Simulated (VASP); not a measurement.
Set up this calculation in VASP 6.6.1, as the native input.

| Item | Value |
| --- | --- |
| Task | single point |
| Functional | PBE0 |
| Potentials or basis | VASP PAW PBE potentials, release 64 (K_sv, Cl) |
| Cutoff | 520 eV |
| k mesh | 6 × 6 × 6 |
| Occupations | fermi-dirac, width 0.05 eV |
| Spin | no spin polarisation |
| Dipole correction | no |
| Grid for exact exchange (PRECFOCK) | Normal |
| Further INCAR settings | ALGO = Normal; EDIFF = 1e-06; NBANDS = 15 |
| Share of exact exchange | 0.25 |

KCl:

```xyz
2
Lattice="0.0000 3.1465 3.1465 3.1465 0.0000 3.1465 3.1465 3.1465 0.0000" Properties=species:S:1:pos:R:3 pbc="T T T"
K     0.0000    0.0000    0.0000
Cl    3.1465    3.1465    3.1465
```

One way to write it, as run:

POSCAR

```
KCl
1.0
    0.0000000000      3.1464700000      3.1464700000
    3.1464700000      0.0000000000      3.1464700000
    3.1464700000      3.1464700000      0.0000000000
K Cl
1 1
Direct
    0.0000000000      0.0000000000      0.0000000000
    0.5000000000      0.5000000000      0.5000000000
```

INCAR.step1

```
SYSTEM = KCl
ALGO = Normal
EDIFF = 1E-5
ENCUT = 520
GGA = PE
ISIF = 2
ISMEAR = -1
LASPH = .TRUE.
LCHARG = .FALSE.
LREAL = .FALSE.
LWAVE = .TRUE.
NBANDS = 15
NELM = 80
PREC = Accurate
SIGMA = 0.05
```

INCAR.step2

```
SYSTEM = KCl
AEXX = 0.25
ALGO = Normal
EDIFF = 1E-6
ENCUT = 520
GGA = PE
ISIF = 2
ISMEAR = -1
ISTART = 1
LASPH = .TRUE.
LCHARG = .FALSE.
LHFCALC = .TRUE.
LREAL = .FALSE.
LWAVE = .FALSE.
NBANDS = 15
NELM = 80
PREC = Accurate
PRECFOCK = Normal
SIGMA = 0.05
```

KPOINTS

```
k-points
0
G
  6 6 6
  0 0 0
```

Potentials or basis: VASP PAW PBE potentials, release 64 (K_sv, Cl).

Command:

```sh
$ cat potpaw_PBE.64/K_sv/POTCAR potpaw_PBE.64/Cl/POTCAR > POTCAR
$ cp INCAR.step1 INCAR
$ mpirun -np 1 vasp_std > vasp.out
$ cp INCAR.step2 INCAR
$ mpirun -np 1 vasp_std > vasp.out
```

It gave:

```
Pressure               : 0.4 GPa
Band gap on the k mesh : 7.24 eV
```

Caveat: the PAW data sets were made with another functional, which shifts forces and pressure a little.

Wall time 67 min on 1 thread of Oxide Virtual Turin-like Processor (shared host), peak memory 0.2 GiB.
